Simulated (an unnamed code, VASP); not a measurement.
## BeZn3Te4: VASP beside the unnamed code

```
CELL_PARAMETERS angstrom
6.04421 0.00000 0.00000
0.00000 6.04421 0.00000
0.00000 0.00000 6.04421
ATOMIC_POSITIONS crystal
Be 0.00000 0.00000 0.00000
Zn 0.00000 0.50000 0.50000
Zn 0.50000 0.00000 0.50000
Zn 0.50000 0.50000 0.00000
Te 0.23786 0.23786 0.23786
Te 0.76214 0.76214 0.23786
Te 0.76214 0.23786 0.76214
Te 0.23786 0.76214 0.76214
```

Alike in both runs: functional PBE; k mesh 3 × 3 × 3; occupations gaussian, width 0.2 eV; no spin polarisation.

The unnamed code relaxed the structure, and its values are those at the end. VASP's run is a single point on that final structure, the one shown.

```csv
,VASP,unnamed code
version,VASP 6.6.1,unnamed code
potentials or method,"VASP PAW PBE potentials, release 64 (Be, Zn, Te)","scalar-relativistic, plane waves, PAW"
plane-wave cutoff (eV),520,420
valence electrons in the cell,62,102
```

The unnamed code gave:

| Property | Result |
| --- | --- |
| gap on the k mesh at the Fermi level (eV) | 1.63 |
| least direct gap on the mesh (eV) | 1.63 |
| pressure (GPa) | 0.2 |

Which values does VASP return?

gap on the k mesh at the Fermi level (eV): 1.62; least direct gap on the mesh (eV): 1.62; pressure (GPa): 0.3.

VASP's potentials hold 62 valence electrons a cell and the unnamed code's 102, so a difference there can come from the potentials and not from the codes.

Spin-orbit coupling is off throughout.

Cost of the runs:

|  | VASP | unnamed code |
| --- | --- | --- |
| wall time | not given | 26 s |
| run on | 1 core | 1 thread |
| processor | AMD EPYC 7R13 (Zen 3) | Intel Xeon 6975P-C (Granite Rapids) |
| launch command | `mpirun -np 1 vasp_std > vasp.out` | `dft run input.yaml --threads 1 --pin off --max-ram 2560MiB --backend cpu --events-out ev --progress --plain --runs-dir out` |

Each run was timed once on a shared host, so it is rough. The unnamed code's time covers its whole relaxation, of 8 steps. The unnamed code was a development build.
